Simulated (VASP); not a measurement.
# Y: relaxation of cell and atoms with PBEsol

The system is Y.

```xyz
2
Lattice="3.5920 0.0000 0.0000 -1.7960 3.1108 0.0000 0.0000 0.0000 5.6141" Properties=species:S:1:pos:R:3 pbc="T T T"
Y     0.0000    2.0738    1.4035
Y     1.7960    1.0369    4.2106
```

* Program: VASP 6.6.1
* Task: relaxation of cell and atoms
* Functional: PBEsol
* Potentials or basis: VASP PAW PBE potentials, release 64 (Y_sv)
* Cutoff: 600 eV
* k mesh: 16 × 16 × 8
* Occupations: fermi-dirac, width 0.1 eV
* Spin: no spin polarisation
* Target pressure: 15 GPa
* Dipole correction: no
* Further INCAR settings: ALGO = Normal; EDIFF = 1e-06; IBRION = 2; EDIFFG = -0.002; NSW = 100; ISIF = 3

- Relaxed volume: 24.35 Å³/atom
- Relaxed cell: a = 3.282 Å, b = 3.282 Å, c = 5.220 Å, α = 90.00°, β = 90.00°, γ = 120.00°
- Space group after relaxing (to 0.1 Å): P6_3/mmc (No. 194)
- Energy change on relaxing (the run minimises the enthalpy): +275.7 meV/atom
- Ionic steps: 13
- Pressure after relaxing: 15.0 GPa
- Band gap on the k mesh: zero (bands 11 and 12 overlap by 2.34 eV)

The path:
```csv
step,energy change (eV),largest force (eV/Å),pressure (GPa),volume (Å³)
1,0.0000,0.0000,-0.12,62.73
2,1.9926,0.0000,37.87,39.52
3,0.5154,0.0000,14.42,49.12
4,0.5441,0.0000,14.95,48.80
5,0.5682,0.0000,15.36,48.55
6,0.5335,0.0000,14.73,48.90
7,0.5265,0.0000,14.58,48.98
8,0.5501,0.0000,14.97,48.72
9,0.5498,0.0000,14.98,48.72
10,0.5509,0.0000,14.99,48.71
11,0.5541,0.0000,15.05,48.67
12,0.5518,0.0000,15.01,48.70
13,0.5514,0.0000,15.00,48.70
```

Final structure:
```
Y
1.0
     3.28237    0.00000    0.00000
    -1.64118    2.84262    0.00000
     0.00000    0.00000    5.21967
Y
2
Direct
  0.33333 0.66667 0.25000
  0.66667 0.33333 0.75000
```

Levels at points of the mesh, in eV from the Fermi level:
```tsv
k point	band 8	band 9	band 10	band 11	band 12	band 13	band 14	band 15
(0.00, 0.00, 0.00)	-21.32	-5.05	-2.40	1.96	1.96	2.07	2.23	2.81
(0.50, 0.00, 0.00)	-21.53	-1.92	-1.78	-1.42	0.72	1.63	1.88	2.68
(0.00, 0.00, 0.50)	-21.48	-3.24	-3.24	1.03	1.03	1.88	1.88	1.88
(0.50, 0.00, 0.50)	-21.69	-2.22	-2.22	-0.19	-0.19	2.54	2.54	3.50
```

Run time: 15 min on 1 thread of Intel(R) Xeon(R) Platinum 8488C (Sapphire Rapids) (shared host), peak memory 0.35 GiB.

Caveat: the cell is relaxed towards a set pressure, so the run minimises the enthalpy, not the energy; the volume moved by over 15 % at a fixed basis, so the end points are rough; the PAW data sets were made with another functional, which shifts forces and pressure a little.
